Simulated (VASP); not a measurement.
# TiTc (Pm-3m) in VASP: single point with LDA

Aim: the single point of TiTc with LDA.

Program: VASP 6.6.1. These are calculated values, not measurements. Logs are shortened: lines on timing, memory, paths and dates and some standing lists are left out, and cuts for length are marked.

## (1) The cell of the first run

It takes space group Pm-3m (No. 221, cubic). The conventional cell has a = 3.110 Å, b = 3.110 Å, c = 3.110 Å, α = 90.00°, β = 90.00°, γ = 90.00°. Within 3.6 Å of Ti (site symmetry m-3m) lie 8 Tc at 2.69 Å and 6 Ti at 3.11 Å. Within 3.6 Å of Tc (site symmetry m-3m) lie 8 Ti at 2.69 Å and 6 Tc at 3.11 Å.

## (2) Single point, LDA

Input file INCAR:

```
  ALGO = Normal
  EDIFF = 1E-6
  ENCUT = 500
  GGA = CA
  GGA_COMPAT = F
  ISIF = 2
  ISMEAR = 1
  LASPH = T
  LCHARG = F
  LREAL = F
  LWAVE = F
  NBANDS = 20
  NELM = 120
  PREC = Accurate
  SIGMA = 0.05
```

Input file KPOINTS:

```
k-points
0
Gamma
  7 7 7
```

Input file POSCAR:

```
TiTc
1.0
    3.1100000000      0.0000000000      0.0000000000
    0.0000000000      3.1100000000      0.0000000000
    0.0000000000      0.0000000000      3.1100000000
Ti Tc
1 1
Direct
    0.5000000000      0.5000000000      0.5000000000
    0.0000000000      0.0000000000      0.0000000000
```

Potentials or basis: VASP PAW LDA potentials, release 64 (Ti_sv, Tc_pv).

On the command line:

```console
$ cat potpaw_LDA.64/Ti_sv/POTCAR potpaw_LDA.64/Tc_pv/POTCAR > POTCAR
$ mpirun -np 1 vasp_std > vasp.out
```

OUTCAR:

```text
EDIFF = 1E-6
   ENCUT = 500
   GGA = CA
   ISIF = 2
   ISMEAR = 1
   LASPH = T
   LREAL = F
   NELM = 120
   PREC = Accurate

 ion  position               nearest neighbor table
   1  0.500  0.500  0.500-   2 2.69   2 2.69   2 2.69   2 2.69   2 2.69   2 2.69   2 2.69   2 2.69

   2  0.000  0.000  0.000-   1 2.69   1 2.69   1 2.69   1 2.69   1 2.69   1 2.69   1 2.69   1 2.69

  LATTYP: Found a simple cubic cell.
 ALAT       =     3.1100000000

  Lattice vectors:

 A1 = (   3.1100000000,   0.0000000000,   0.0000000000)
 A2 = (   0.0000000000,   3.1100000000,   0.0000000000)
 A3 = (   0.0000000000,   0.0000000000,   3.1100000000)

Analysis of symmetry for initial positions (statically):
=====================================================================
 Subroutine PRICEL returns:
 Original cell was already a primitive cell.

 Routine SETGRP: Setting up the symmetry group for a
 simple cubic supercell.

 Subroutine GETGRP returns: Found 48 space group operations
 (whereof 48 operations were pure point group operations)
 out of a pool of 48 trial point group operations.

The static configuration has the point symmetry O_h .

Analysis of symmetry for dynamics (positions and initial velocities):
=====================================================================
 Subroutine PRICEL returns:
 Original cell was already a primitive cell.

 Routine SETGRP: Setting up the symmetry group for a
 simple cubic supercell.

 Subroutine GETGRP returns: Found 48 space group operations
 (whereof 48 operations were pure point group operations)
 out of a pool of 48 trial point group operations.

The dynamic configuration has the point symmetry O_h .

 Subroutine INISYM returns: Found 48 space group operations
 (whereof 48 operations are pure point group operations),
 and found     1 'primitive' translations

----------------------------------------------------------------------------------------

                                     Primitive cell

  volume of cell :      30.0802

  direct lattice vectors                    reciprocal lattice vectors
     3.110000000  0.000000000  0.000000000     0.321543408  0.000000000  0.000000000
     0.000000000  3.110000000  0.000000000     0.000000000  0.321543408  0.000000000
     0.000000000  0.000000000  3.110000000     0.000000000  0.000000000  0.321543408

  length of vectors
     3.110000000  3.110000000  3.110000000     0.321543408  0.321543408  0.321543408

  position of ions in fractional coordinates (direct lattice)
     0.500000000  0.500000000  0.500000000
     0.000000000  0.000000000  0.000000000

  ion indices of the primitive-cell ions
   primitive index   ion index
                 1           1
                 2           2

----------------------------------------------------------------------------------------

 KPOINTS: k-points

Automatic generation of k-mesh.
 Grid dimensions read from file:
 generate k-points for:    7    7    7

 Generating k-lattice:

  Cartesian coordinates                     Fractional coordinates (reciprocal lattice)
     0.045934773  0.000000000  0.000000000     0.142857143  0.000000000  0.000000000
     0.000000000  0.045934773  0.000000000     0.000000000  0.142857143  0.000000000
     0.000000000  0.000000000  0.045934773     0.000000000  0.000000000  0.142857143

  Length of vectors
     0.045934773  0.045934773  0.045934773

  Shift w.r.t. Gamma in fractional coordinates (k-lattice)
     0.000000000  0.000000000  0.000000000

 Subroutine IBZKPT returns following result:
 ===========================================

 Found     20 irreducible k-points:

 Following reciprocal coordinates:
            Coordinates               Weight
  0.000000  0.000000  0.000000      1.000000
  0.142857  0.000000  0.000000      6.000000
  0.285714  0.000000  0.000000      6.000000
  0.428571  0.000000  0.000000      6.000000
  0.142857  0.142857  0.000000     12.000000
  0.285714  0.142857  0.000000     24.000000
[... 12 lines left out ...]
  0.428571  0.428571  0.285714     24.000000
  0.428571  0.428571  0.428571      8.000000
   k-points           NKPTS =     20   k-points in BZ     NKDIM =     20   number of bands    NBANDS=     20
   number of dos      NEDOS =    301   number of ions     NIONS =      2
   total plane-waves  NPLWV =  13824
   dimension x,y,z NGX =    24 NGY =   24 NGZ =   24
   dimension x,y,z NGXF=    48 NGYF=   48 NGZF=   48
   ions per type =               1   1
   NGX,Y,Z   is equivalent  to a cutoff of  12.83, 12.83, 12.83 a.u.
   NGXF,Y,Z  is equivalent  to a cutoff of  25.66, 25.66, 25.66 a.u.
 SYSTEM =  unknown system
   PREC   = accura    normal or accurate (medium, high low for compatibility)
   ISTART =      0    job   : 0-new  1-cont  2-samecut
   ICHARG =      2    charge: 1-file 2-atom 10-const
   ISPIN  =      1    spin polarized calculation?
   LNONCOLLINEAR =      F non collinear calculations
   LSORBIT =      F    spin-orbit coupling
   LASPH  =      T    aspherical Exc in radial PAW
   ENCUT  =  500.0 eV  36.75 Ry    6.06 a.u.   5.67  5.67  5.67*2*pi/ulx,y,z
   NELM   =    120;   NELMIN=  2; NELMDL= -5     # of ELM steps
   EDIFF  = 0.1E-05   stopping-criterion for ELM
   LREAL  =      F    real-space projection
   EDIFFG = 0.1E-04   stopping-criterion for IOM
   NSW    =      0    number of steps for IOM
   IBRION =     -1    ionic relax: 0-MD 1-quasi-New 2-CG
   NFREE  =      0    steps in history (QN), initial steepest desc. (CG)
   ISIF   =      2    stress and relaxation
   ISYM   =      2    0-nonsym 1-usesym 2-fastsym
   POTIM  = 0.5000    time-step for ionic-motion
   TEBEG  =    0.0;   TEEND  =   0.0 temperature during run
   PSTRESS=    0.0 pullay stress
   NELECT =      25.0000    total number of electrons
   NUPDOWN=      -1.0000    fix difference up-down
   EMIN   =  10.00;   EMAX   =-10.00  energy-range for DOS
   EFERMI =   0.00;   METHOD = LEGACY
   ISMEAR =     1;   SIGMA  =   0.05  broadening in eV -4-tet -1-fermi 0-gaus
   EFERMI_NEDOS =   21; number of points for ismear=-14 and -15
   IALGO  =     38    algorithm
   IMIX   =      4    mixing-type and parameters
     AMIX     =   0.40;   BMIX     =  1.00
     AMIX_MAG =   1.60;   BMIX_MAG =  1.00
  volume/ion in A,a.u.               =      15.04       101.50
  Fermi-wavevector in a.u.,A,eV,Ry     =   1.539198  2.908662 32.233970  2.369130
  Thomas-Fermi vector in A             =   2.645460
   LORBIT       =      0    0 simple, 1 ext, 2 COOP (PROOUT), +10 PAW based schemes
   GGA     = CA    functional components
   LHFCALC =     F    Hartree Fock is set to
   AEXX    =    0.0000 exact exchange contribution
   IVDW    =     0    specifies the selected vdW correction
   LEPSILON=     F    determine dielectric tensor
   LRPA    =     F    only Hartree local field effects (RPA)
 non-spin polarized calculation
 Methfessel and Paxton  Order N= 1 SIGMA  =   0.05
  energy-cutoff  :      500.00
  volume of cell :       30.08
 maximum number of plane-waves:       776
 NGX is ok and might be reduce to    24

 number of electron      24.9999995 magnetization

 Free energy of the ion-electron system (eV)
  ---------------------------------------------------
  ext. energy  EPLUGINS =         0.00000000
  ---------------------------------------------------
  free energy    TOTEN  =       -21.20765805 eV

  energy without entropy =      -21.20616506  energy(sigma->0) =      -21.20716038

 E-fermi :  10.1968     XC(G=0): -13.1198

 val. band max:       10.1832673935   @ k =   0.4286   0.2857   0.1429
 cond. band min:      10.2126479812   @ k =   0.1429   0.0000   0.0000
 fundamental gap:      0.0293805877
 Fermi energy:        10.1968004550

 k-point     1 :       0.0000    0.0000    0.0000
  band No.  band energies     occupation
      1     -45.2960      2.00000
      2     -27.6194      2.00000
      3     -27.6194      2.00000
      4     -27.6194      2.00000
      5     -21.8154      2.00000
      6     -21.8154      2.00000
[... 12 lines left out ...]
     19      20.0820      0.00000
     20      20.0820      0.00000

 k-point     2 :       0.1429    0.0000    0.0000
  band No.  band energies     occupation
      1     -45.2929      2.00000
      2     -27.6526      2.00000
      3     -27.6129      2.00000
      4     -27.6129      2.00000
      5     -21.8620      2.00000
      6     -21.8184      2.00000
[... 12 lines left out ...]
     19      18.8111      0.00000
     20      21.2833      0.00000

 k-point     3 :       0.2857    0.0000    0.0000
  band No.  band energies     occupation
      1     -45.2859      2.00000
      2     -27.7264      2.00000
      3     -27.5983      2.00000
      4     -27.5983      2.00000
      5     -21.9654      2.00000
      6     -21.8254      2.00000
[... 12 lines left out ...]
     19      16.4882      0.00000
     20      23.8396      0.00000

 k-point     4 :       0.4286    0.0000    0.0000
  band No.  band energies     occupation
      1     -45.2804      2.00000
      2     -27.7850      2.00000
      3     -27.5865      2.00000
      4     -27.5865      2.00000
      5     -22.0472      2.00000
      6     -21.8311      2.00000
[... 12 lines left out ...]
     19      14.7740      0.00000
     20      26.6480      0.00000

 k-point     5 :       0.1429    0.1429    0.0000
  band No.  band energies     occupation
      1     -45.2896      2.00000
      2     -27.6570      2.00000
      3     -27.6396      2.00000
      4     -27.6070      2.00000
      5     -21.8768      2.00000
      6     -21.8453      2.00000
[... 12 lines left out ...]
     19      19.3475      0.00000
     20      20.3995      0.00000
[... 261 lines left out ...]
      6     -21.9319      2.00000
[... 12 lines left out ...]
     19      20.2328      0.00000
     20      20.2328      0.00000

 k-point    18 :       0.4286    0.2857    0.2857
  band No.  band energies     occupation
      1     -45.2542      2.00000
      2     -27.7839      2.00000
      3     -27.7131      2.00000
      4     -27.6963      2.00000
      5     -21.9905      2.00000
      6     -21.9441      2.00000
[... 12 lines left out ...]
     19      17.9250      0.00000
     20      21.7415      0.00000

 k-point    19 :       0.4286    0.4286    0.2857
  band No.  band energies     occupation
      1     -45.2471      2.00000
      2     -27.7761      2.00000
      3     -27.7756      2.00000
      4     -27.6906      2.00000
      5     -21.9907      2.00000
      6     -21.9896      2.00000
[... 12 lines left out ...]
     19      18.4100      0.00000
     20      20.5617      0.00000

 k-point    20 :       0.4286    0.4286    0.4286
  band No.  band energies     occupation
      1     -45.2402      2.00000
      2     -27.7616      2.00000
      3     -27.7566      2.00000
      4     -27.7566      2.00000
      5     -22.0062      2.00000
      6     -22.0062      2.00000
[... 12 lines left out ...]
     19      20.4818      0.00000
     20      20.5522      0.00000

------------------------ aborting loop because EDIFF is reached ----------------------------------------

  FORCE on cell =-STRESS in cart. coord.  units (eV):
  Direction    XX          YY          ZZ          XY          YZ          ZX
  --------------------------------------------------------------------------------------
  -------------------------------------------------------------------------------------
  Total       -2.5130203     -2.5130203     -2.5130203     -0.0000000     -0.0000000      0.0000000
  in kB     -133.8521663   -133.8521663   -133.8521663     -0.0000000     -0.0000000      0.0000000
  external PRESSURE =    -133.8521663 kB  Pullay stress =       0.0000000 kB

 VOLUME and BASIS-vectors are now :
 -----------------------------------------------------------------------------
  energy-cutoff  :      500.00
  volume of cell :       30.08
      direct lattice vectors                 reciprocal lattice vectors
     3.110000000  0.000000000  0.000000000     0.321543408  0.000000000  0.000000000
     0.000000000  3.110000000  0.000000000     0.000000000  0.321543408  0.000000000
     0.000000000  0.000000000  3.110000000     0.000000000  0.000000000  0.321543408

 POSITION                                       TOTAL-FORCE (eV/Angst)
 -----------------------------------------------------------------------------------
      1.55500      1.55500      1.55500         0.000000      0.000000      0.000000
      0.00000      0.00000      0.00000         0.000000      0.000000      0.000000
 -----------------------------------------------------------------------------------
    total drift:                                0.000000      0.000000     -0.000000

  FREE ENERGIE OF THE ION-ELECTRON SYSTEM (eV)
  ---------------------------------------------------
  free  energy   TOTEN  =       -21.2076580456 eV

  energy  without entropy=      -21.2061650599  energy(sigma->0) =      -21.20716038
```

It used 7.4 s of CPU time on 1 thread of Intel(R) Xeon(R) Processor (Emerald Rapids) (shared host).

What came out:

```
Free energy            : -21.2077 eV
Pressure               : -13.4 GPa
Band gap on the k mesh : zero (an odd number of electrons rules out a gap without spin polarisation)
```

Levels at points of the mesh, in eV from the Fermi level:
| k point | band 10 | band 11 | band 12 | band 13 | band 14 | band 15 | band 16 | band 17 |
| --- | --- | --- | --- | --- | --- | --- | --- | --- |
| (0.00, 0.00, 0.00) | -3.84 | -0.14 | -0.14 | -0.14 | 2.61 | 2.61 | 4.33 | 4.33 |

Caveat: the cell stands under tension.

The gap in the log of VASP goes by the Fermi energy; the results here count the filled bands.